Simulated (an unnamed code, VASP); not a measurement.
One calculation of CdTe, two programs

The input INCAR:

```
PREC     = Accurate       # precision mode
ENCUT    = 500            # plane-wave cutoff, eV
EDIFF    = 1E-6           # SCF threshold, eV
ISMEAR   = 0              # smearing method
SIGMA    = 0.05           # smearing width, eV
LREAL    = False          # projectors in reciprocal space
LASPH    = True           # aspherical terms in the spheres
NELM     = 120            # most SCF steps
ALGO     = Normal         # electronic algorithm
ISIF     = 2              # what is computed and relaxed
LWAVE    = False          # write WAVECAR
LCHARG   = False          # write CHGCAR
GGA      = PS             # functional
NBANDS   = 46             # bands
GGA_COMPAT= False
```

File KPOINTS:

```
regular mesh
0
Gamma
  4 4 4
```

POSCAR

```
CdTe
1.0
    6.4893430541      0.0000000000      0.0000000000
    0.0000000000     -6.4893430541      0.0000000000
    0.0000000000      0.0000000000     -6.4893430541
Cd Te
4 4
Direct
    0.0000000000      0.0000000000      0.0000000000
    0.5000000000      0.5000000000      0.0000000000
    0.5000000000      0.0000000000      0.5000000000
    0.0000000000      0.5000000000      0.5000000000
    0.7500000000      0.7500000000      0.7500000000
    0.2500000000      0.2500000000      0.7500000000
    0.2500000000      0.7500000000      0.2500000000
    0.7500000000      0.2500000000      0.2500000000
```

Input for the unnamed code:

```yaml
crystal:
  lattice:
    - [6.4893430541, 0.0, 0.0]
    - [0.0, -6.4893430541, 0.0]
    - [0.0, 0.0, -6.4893430541]
  atoms:
    - { symbol: Cd, position: [0.0, 0.0, 0.0] }
    - { symbol: Cd, position: [0.5, 0.5, 0.0] }
    - { symbol: Cd, position: [0.5, 0.0, 0.5] }
    - { symbol: Cd, position: [0.0, 0.5, 0.5] }
    - { symbol: Te, position: [0.75, 0.75, 0.75] }
    - { symbol: Te, position: [0.25, 0.25, 0.75] }
    - { symbol: Te, position: [0.25, 0.75, 0.25] }
    - { symbol: Te, position: [0.75, 0.25, 0.25] }
basis:
  ecutwfc: 420
kpoints:
  mp_grid: { grid: [4, 4, 4] }
hamiltonian:
  xc: pbesol
scf:
  occupations: { method: gaussian, width: 0.05 }
output:
  forces: true
  stress: true
  eigenvalues: true
  write_density: true
  write_potential: true
  elf: true
  volumetric_format: npy
```

Alike in both runs: task single point; functional PBEsol; k mesh 4 × 4 × 4; occupations gaussian, width 0.05 eV; no spin polarisation.

|  | VASP | unnamed code |
| --- | --- | --- |
| version | VASP 6.6.1 | unnamed code |
| potentials or method | VASP PAW PBE potentials, release 64 (Cd, Te) | scalar-relativistic, plane waves, PAW |
| plane-wave cutoff (eV) | 500 | 420 |
| valence electrons in the cell | 72 | 144 |

The unnamed code gave:

| Quantity | Value |
| --- | --- |
| gap on the k mesh at the Fermi level (eV) | 0.65 |
| least direct gap on the mesh (eV) | 0.65 |
| pressure (GPa) | 0.0 |

**Question.** What did VASP give for the same quantities?

**Answer.** gap on the k mesh at the Fermi level (eV): 0.65; least direct gap on the mesh (eV): 0.65; pressure (GPa): 0.1.

VASP's potentials were made for PBE, not for PBEsol. VASP's potentials hold 72 valence electrons a cell and the unnamed code's 144, so a difference there can come from the potentials and not from the codes.

Spin-orbit coupling is off throughout.

Time and hardware:

|  | unnamed code | VASP |
| --- | --- | --- |
| wall time | 6.2 s | not given |
| run on | 1 thread | 1 core |
| processor | AMD EPYC 9R45 (Zen 5) | Intel Xeon 8259CL |
| launch command | `dft run input.yaml --threads 1 --pin off --max-ram 2560MiB --backend cpu --events-out ev --progress --plain --runs-dir out` | `mpirun -np 1 vasp_std > vasp.out` |

Each time is that of a single run on a host shared with other jobs, which can slow it. A run may also have computed things that aren't shown. The unnamed code was a development build. These times show the scale of the cost.
